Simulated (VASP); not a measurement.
A run of VASP 6.6.1:

File INCAR:

```
SYSTEM = YSe
  PREC = Accurate
  ENCUT = 520
  EDIFF = 1E-7
  ISMEAR = 0
  SIGMA = 0.1
  LREAL = .False.
  LASPH = .True.
  NELM = 100
  ALGO = Normal
  ISIF = 2
  LWAVE = .False.
  LCHARG = .False.
  GGA = PS
  NBANDS = 16
```

KPOINTS

```
Automatic mesh
0
Gamma
  12 12 12
  0 0 0
```

Contents of POSCAR:

```
YSe
1.0
    0.0000000000      2.9005055027      2.9005055027
    2.9005055027      0.0000000000      2.9005055027
    2.9005055027      2.9005055027      0.0000000000
Y Se
1 1
Direct
    0.5000000000      0.5000000000      0.5000000000
    0.0000000000      0.0000000000      0.0000000000
```

Potentials or basis: VASP PAW PBE potentials, release 64 (Y_sv, Se).

The run is started by

```sh
$ cat potpaw_PBE.64/Y_sv/POTCAR potpaw_PBE.64/Se/POTCAR > POTCAR
$ mpirun -np 1 vasp_std > vasp.out
```

Hardware: 1 thread of Intel Xeon 8481C, on a shared host.

Problem. Estimate the wall time of this run.

Solution. It took 75 s on 1 thread of Intel Xeon 8481C, with other jobs on the host, peak memory 0.23 GiB. Counts: scf iterations 14, k points 72.
